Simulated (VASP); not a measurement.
# NdAgO4 (F-43m) in VASP: notebook

NdAgO4 is run at these levels: PBE; tasks: single point, relaxation of cell and atoms.

Everything below comes from runs of VASP 6.6.1. Logs are shortened: lines on timing, memory, paths and dates and some standing lists are left out, and cuts for length are marked.

**1. The cell of the first run**

Symmetry: F-43m, No. 216, cubic system. The conventional cell has a = 6.590 Å, b = 6.590 Å, c = 6.590 Å, α = 90.00°, β = 90.00°, γ = 90.00°. Within 3.6 Å of Nd (site symmetry -43m) lie 12 O at 2.73 Å and 4 Ag at 2.85 Å. Ag (site symmetry -43m) has 12 O at 2.73 Å and 4 Nd at 2.85 Å within 3.6 Å. O (site symmetry 3m) has 6 O at 2.31 to 2.35 Å and 3 Nd at 2.73 Å and 3 Ag at 2.73 Å within 3.1 Å.

The cell was built from a structure type or drawn by symmetry, and may not be a known phase.

**2. Single point, PBE**

INCAR

```
SYSTEM = NdAgO4
ALGO = Normal
EDIFF = 1E-6
ENCUT = 600
GGA = PE
GGA_COMPAT = .FALSE.
ISIF = 2
ISMEAR = 0
LASPH = .TRUE.
LCHARG = .FALSE.
LMAXMIX = 6
LREAL = .FALSE.
LWAVE = .FALSE.
NBANDS = 32
NELM = 200
PREC = Accurate
SIGMA = 0.1
```

KPOINTS

```
k-points
0
G
  4 4 4
  0 0 0
```

POSCAR

```
NdAgO4
1.0
    0.0000000000      3.2947939652      3.2947939652
    3.2947939652      0.0000000000      3.2947939652
    3.2947939652      3.2947939652      0.0000000000
Nd Ag O
1 1 4
Direct
    0.7500000000      0.7500000000      0.7500000000
    0.0000000000      0.0000000000      0.0000000000
    0.3761547963      0.3761547963      0.8715356112
    0.8715356112      0.3761547963      0.3761547963
    0.3761547963      0.3761547963      0.3761547963
    0.3761547963      0.8715356112      0.3761547963
```

Potentials or basis: VASP PAW PBE potentials, release 64 (Nd_3, Ag, O), 4f in core.

Launch:

```
> cat potpaw_PBE.64/Nd_3/POTCAR potpaw_PBE.64/Ag/POTCAR potpaw_PBE.64/O/POTCAR > POTCAR
> mpirun -np 1 vasp_std > vasp.out
```

OUTCAR:

```text
SYSTEM = NdAgO4
   EDIFF = 1E-6
   ENCUT = 600
   GGA = PE
   ISIF = 2
   ISMEAR = 0
   LASPH = .TRUE.
   LREAL = .FALSE.
   NELM = 200
   PREC = Accurate

 ion  position               nearest neighbor table
   1  0.750  0.750  0.750-   3 2.73   4 2.73   6 2.73   5 2.73   5 2.73   5 2.73   4 2.73   6 2.73
                             6 2.73   3 2.73   4 2.73   3 2.73   2 2.85   2 2.85   2 2.85   2 2.85
   2  0.000  0.000  0.000-   4 2.73   6 2.73   3 2.73   4 2.73   3 2.73   6 2.73   5 2.73   5 2.73
                             5 2.73   3 2.73   4 2.73   6 2.73   1 2.85   1 2.85   1 2.85   1 2.85
   3  0.376  0.376  0.872-   1 2.73   1 2.73   1 2.73   2 2.73   2 2.73   2 2.73
   4  0.872  0.376  0.376-   1 2.73   1 2.73   1 2.73   2 2.73   2 2.73   2 2.73
   5  0.376  0.376  0.376-   1 2.73   1 2.73   1 2.73   2 2.73   2 2.73   2 2.73
   6  0.376  0.872  0.376-   1 2.73   1 2.73   1 2.73   2 2.73   2 2.73   2 2.73

  LATTYP: Found a face centered cubic cell.
 ALAT       =     6.5895879304

  Lattice vectors:

 A1 = (   0.0000000000,   3.2947939652,   3.2947939652)
 A2 = (   3.2947939652,   0.0000000000,   3.2947939652)
 A3 = (   3.2947939652,   3.2947939652,   0.0000000000)

Analysis of symmetry for initial positions (statically):
=====================================================================
 Subroutine PRICEL returns:
 Original cell was already a primitive cell.

 Routine SETGRP: Setting up the symmetry group for a
 face centered cubic supercell.

 Subroutine GETGRP returns: Found 24 space group operations
 (whereof 24 operations were pure point group operations)
 out of a pool of 48 trial point group operations.

The static configuration has the point symmetry T_d .

Analysis of symmetry for dynamics (positions and initial velocities):
=====================================================================
 Subroutine PRICEL returns:
 Original cell was already a primitive cell.

 Routine SETGRP: Setting up the symmetry group for a
 face centered cubic supercell.

 Subroutine GETGRP returns: Found 24 space group operations
 (whereof 24 operations were pure point group operations)
 out of a pool of 48 trial point group operations.

The dynamic configuration has the point symmetry T_d .

 Subroutine INISYM returns: Found 24 space group operations
 (whereof 24 operations are pure point group operations),
 and found     1 'primitive' translations

----------------------------------------------------------------------------------------

                                     Primitive cell

  volume of cell :      71.5344

  direct lattice vectors                    reciprocal lattice vectors
     0.000000000  3.294793965  3.294793965    -0.151754557  0.151754557  0.151754557
     3.294793965  0.000000000  3.294793965     0.151754557 -0.151754557  0.151754557
     3.294793965  3.294793965  0.000000000     0.151754557  0.151754557 -0.151754557

  length of vectors
     4.659542311  4.659542311  4.659542311     0.262846604  0.262846604  0.262846604

  position of ions in fractional coordinates (direct lattice)
     0.750000000  0.750000000  0.750000000
     0.000000000  0.000000000  0.000000000
     0.376154796  0.376154796  0.871535611
     0.871535611  0.376154796  0.376154796
     0.376154796  0.376154796  0.376154796
     0.376154796  0.871535611  0.376154796

  ion indices of the primitive-cell ions
   primitive index   ion index
                 1           1
                 2           2
                 3           3
                 4           4
                 5           5
                 6           6

----------------------------------------------------------------------------------------

 KPOINTS: k-points

Automatic generation of k-mesh.
 Grid dimensions read from file:
 generate k-points for:    4    4    4

 Generating k-lattice:

  Cartesian coordinates                     Fractional coordinates (reciprocal lattice)
    -0.037938639  0.037938639  0.037938639     0.250000000  0.000000000  0.000000000
     0.037938639 -0.037938639  0.037938639     0.000000000  0.250000000  0.000000000
     0.037938639  0.037938639 -0.037938639     0.000000000  0.000000000  0.250000000

  Length of vectors
     0.065711651  0.065711651  0.065711651

  Shift w.r.t. Gamma in fractional coordinates (k-lattice)
     0.000000000  0.000000000  0.000000000

 Subroutine IBZKPT returns following result:
 ===========================================

 Found      8 irreducible k-points:

 Following reciprocal coordinates:
            Coordinates               Weight
  0.000000  0.000000  0.000000      1.000000
  0.250000  0.000000  0.000000      8.000000
  0.500000  0.000000  0.000000      4.000000
  0.250000  0.250000  0.000000      6.000000
  0.500000  0.250000  0.000000     24.000000
 -0.250000  0.250000  0.000000     12.000000
  0.500000  0.500000  0.000000      3.000000
 -0.250000  0.500000  0.250000      6.000000
   k-points           NKPTS =      8   k-points in BZ     NKDIM =      8   number of bands    NBANDS=     32
   number of dos      NEDOS =    301   number of ions     NIONS =      6
   total plane-waves  NPLWV =  64000
   dimension x,y,z NGX =    40 NGY =   40 NGZ =   40
   dimension x,y,z NGXF=    80 NGYF=   80 NGZF=   80
   ions per type =               1   1   4
   NGX,Y,Z   is equivalent  to a cutoff of  14.27, 14.27, 14.27 a.u.
   NGXF,Y,Z  is equivalent  to a cutoff of  28.54, 28.54, 28.54 a.u.
 SYSTEM =  NdAgO4
   PREC   = accura    normal or accurate (medium, high low for compatibility)
   ISTART =      0    job   : 0-new  1-cont  2-samecut
   ICHARG =      2    charge: 1-file 2-atom 10-const
   ISPIN  =      1    spin polarized calculation?
   LNONCOLLINEAR =      F non collinear calculations
   LSORBIT =      F    spin-orbit coupling
   LASPH  =      T    aspherical Exc in radial PAW
   ENCUT  =  600.0 eV  44.10 Ry    6.64 a.u.   9.31  9.31  9.31*2*pi/ulx,y,z
   NELM   =    200;   NELMIN=  2; NELMDL= -5     # of ELM steps
   EDIFF  = 0.1E-05   stopping-criterion for ELM
   LREAL  =      F    real-space projection
   EDIFFG = 0.1E-04   stopping-criterion for IOM
   NSW    =      0    number of steps for IOM
   IBRION =     -1    ionic relax: 0-MD 1-quasi-New 2-CG
   NFREE  =      0    steps in history (QN), initial steepest desc. (CG)
   ISIF   =      2    stress and relaxation
   ISYM   =      2    0-nonsym 1-usesym 2-fastsym
   POTIM  = 0.5000    time-step for ionic-motion
   TEBEG  =    0.0;   TEEND  =   0.0 temperature during run
   PSTRESS=    0.0 pullay stress
   NELECT =      46.0000    total number of electrons
   NUPDOWN=      -1.0000    fix difference up-down
   EMIN   =  10.00;   EMAX   =-10.00  energy-range for DOS
   EFERMI =   0.00;   METHOD = LEGACY
   ISMEAR =     0;   SIGMA  =   0.10  broadening in eV -4-tet -1-fermi 0-gaus
   EFERMI_NEDOS =   21; number of points for ismear=-14 and -15
   IALGO  =     38    algorithm
   IMIX   =      4    mixing-type and parameters
     AMIX     =   0.40;   BMIX     =  1.00
     AMIX_MAG =   1.60;   BMIX_MAG =  1.00
  volume/ion in A,a.u.               =      11.92        80.46
  Fermi-wavevector in a.u.,A,eV,Ry     =   1.413045  2.670267 27.166683  1.996695
  Thomas-Fermi vector in A             =   2.534731
   LORBIT       =      0    0 simple, 1 ext, 2 COOP (PROOUT), +10 PAW based schemes
   GGA     = PE    functional components
   LHFCALC =     F    Hartree Fock is set to
   AEXX    =    0.0000 exact exchange contribution
   IVDW    =     0    specifies the selected vdW correction
   LEPSILON=     F    determine dielectric tensor
   LRPA    =     F    only Hartree local field effects (RPA)
 non-spin polarized calculation
 Gauss-broadening in eV      SIGMA  =   0.10
  energy-cutoff  :      600.00
  volume of cell :       71.53
 maximum number of plane-waves:      2421
 NGX is ok and might be reduce to    40
   NGX = 19   NGY = 19   NGZ = 19

 number of electron      46.0000004 magnetization

 Free energy of the ion-electron system (eV)
  ---------------------------------------------------
  ext. energy  EPLUGINS =         0.00000000
  ---------------------------------------------------
  free energy    TOTEN  =       -28.09965214 eV

  energy without entropy =      -28.08676392  energy(sigma->0) =      -28.09320803

 E-fermi :   4.9063     XC(G=0): -11.8128

 val. band max:        4.8130379835   @ k =   0.5000   0.0000   0.0000
 cond. band min:       4.9875700844   @ k =  -0.2500   0.5000   0.2500
 fundamental gap:      0.1745321009
 Fermi energy:         4.9062799366

 k-point     1 :       0.0000    0.0000    0.0000
  band No.  band energies     occupation
      1     -32.6435      2.00000
      2     -14.1161      2.00000
      3     -13.7904      2.00000
      4     -13.7904      2.00000
      5     -13.7904      2.00000
      6     -11.3360      2.00000
[... 24 lines left out ...]
     31      11.2824      0.00000
     32      15.8797      0.00000

 k-point     2 :       0.2500    0.0000    0.0000
  band No.  band energies     occupation
      1     -32.6387      2.00000
      2     -14.6214      2.00000
      3     -13.8003      2.00000
      4     -13.8003      2.00000
      5     -13.1070      2.00000
      6     -11.6023      2.00000
[... 24 lines left out ...]
     31      10.9272      0.00000
     32      15.1410      0.00000
[... 173 lines left out ...]
     31      12.3566      0.00000
     32      13.1832      0.00000

 k-point     8 :      -0.2500    0.5000    0.2500
  band No.  band energies     occupation
      1     -32.6307      2.00000
      2     -14.5615      2.00000
      3     -14.1371      2.00000
      4     -14.0485      2.00000
      5     -12.4506      2.00000
      6     -12.0945      2.00000
[... 24 lines left out ...]
     31      12.9006      0.00000
     32      13.2724      0.00000

------------------------ aborting loop because EDIFF is reached ----------------------------------------

  FORCE on cell =-STRESS in cart. coord.  units (eV):
  Direction    XX          YY          ZZ          XY          YZ          ZX
  --------------------------------------------------------------------------------------
  -------------------------------------------------------------------------------------
  Total       -0.1236200     -0.1236200     -0.1236200      0.0000000     -0.0000000     -0.0000000
  in kB       -2.7687545     -2.7687545     -2.7687545      0.0000000     -0.0000000     -0.0000000
  external PRESSURE =      -2.7687545 kB  Pullay stress =       0.0000000 kB

 VOLUME and BASIS-vectors are now :
 -----------------------------------------------------------------------------
  energy-cutoff  :      600.00
  volume of cell :       71.53
      direct lattice vectors                 reciprocal lattice vectors
     0.000000000  3.294793965  3.294793965    -0.151754557  0.151754557  0.151754557
     3.294793965  0.000000000  3.294793965     0.151754557 -0.151754557  0.151754557
     3.294793965  3.294793965  0.000000000     0.151754557  0.151754557 -0.151754557

 POSITION                                       TOTAL-FORCE (eV/Angst)
 -----------------------------------------------------------------------------------
      4.94219      4.94219      4.94219         0.000000      0.000000      0.000000
      0.00000      0.00000      0.00000         0.000000      0.000000      0.000000
      4.11088      4.11088      2.47871        -0.007078     -0.007078      0.007078
      2.47871      4.11088      4.11088         0.007078     -0.007078     -0.007078
      2.47871      2.47871      2.47871         0.007078      0.007078      0.007078
      4.11088      2.47871      4.11088        -0.007078      0.007078     -0.007078
 -----------------------------------------------------------------------------------
    total drift:                               -0.000001     -0.000001     -0.000001

  FREE ENERGIE OF THE ION-ELECTRON SYSTEM (eV)
  ---------------------------------------------------
  free  energy   TOTEN  =       -28.0996521416 eV

  energy  without entropy=      -28.0867639163  energy(sigma->0) =      -28.09320803
```

Wall time 20 s (1 thread of Intel Xeon 6975P-C (Granite Rapids), shared host); peak memory 0.25 GiB.

What came out:

| Item | Value |
| --- | --- |
| Free energy | -28.0997 eV |
| Pressure | -0.3 GPa |
| Largest force | 0.012 eV/Å |
| Band gap on the k mesh | zero (bands 23 and 24 overlap by 0.23 eV) |

Forces in eV/Å, atoms in the order of the input:
```
Nd   0.000  0.000  0.000
Ag   0.000  0.000  0.000
O   -0.007 -0.007  0.007
O    0.007 -0.007 -0.007
O    0.007  0.007  0.007
O   -0.007  0.007 -0.007
```

Levels at points of the mesh, in eV from the Fermi level:
```
           k point  band 20  band 21  band 22  band 23  band 24  band 25  band 26  band 27
(0.00, 0.00, 0.00)    -0.13    -0.13    -0.13     0.31     0.68     0.68     0.68     4.34
(0.50, 0.00, 0.00)    -1.80    -1.54    -1.54    -0.09     0.61     0.61     1.17     4.52
(0.50, 0.50, 0.00)    -2.44    -1.87    -1.87    -1.21     0.47     0.47     2.30     3.86
```

Caveat: the k points lie up to 0.41 Å⁻¹ apart; spin-orbit coupling is left out, which moves the levels of the heavy elements; the 4f electrons are frozen in the core, so they carry no moment and show no levels; the run has no spin polarisation. With open d or f shells a metallic result of PBE can be an artefact of self-interaction; +U or a hybrid may open a gap.

[end of part 1 of 2]
